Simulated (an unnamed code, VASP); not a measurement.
# One calculation of SnS2, two programs

```
CELL_PARAMETERS angstrom
3.66075 0.00000 0.00000
-1.83038 3.17031 0.00000
0.00000 0.00000 5.96178
ATOMIC_POSITIONS crystal
Sn 0.00000 0.00000 0.00000
S 0.33333 0.66667 0.24559
S 0.66667 0.33333 0.75441
```

Alike in both runs: task single point; functional r2SCAN0; k mesh 6 × 6 × 4; no spin polarisation.

|  | VASP | unnamed code |
| --- | --- | --- |
| version | VASP 6.6.1 | unnamed code |
| potentials or method | VASP PAW PBE potentials, release 64 (Sn_d, S) | plane waves, PAW |
| plane-wave cutoff (eV) | 440 | 500 |
| occupations | gaussian, width 0.01 eV | fixed |
| valence electrons in the cell | 26 | 26 |

```tsv
	VASP	unnamed code	unnamed code less VASP
gap on the k mesh at the Fermi level (eV)	3.31	3.28	-0.026
pressure (GPa)	-1.5	-1.4	+0.16
traceless stress, the component that is largest in VASP (GPa)	-0.12	-0.10	+0.025
rms of the force components (eV/Å)	0.185	0.188	+0.0027
```

VASP's potentials were made for PBE, not for r2SCAN0. Atom by atom the forces differ by 0.003 eV/Å (rms over components). The unnamed code's warnings: stress exchange threshold loose, stress scf threshold loose.

Cost of the runs:

- unnamed code: 76 s of wall time on 4 threads of an Arm Neoverse V1, started by `dft run input.yaml --threads 4 --pin off --max-ram 7372MiB --backend cpu --events-out ev --progress --plain --runs-dir out`.

Each time is that of a single run on a host shared with other jobs, which can slow it. A run may also have computed things that aren't shown. The unnamed code was a development build.
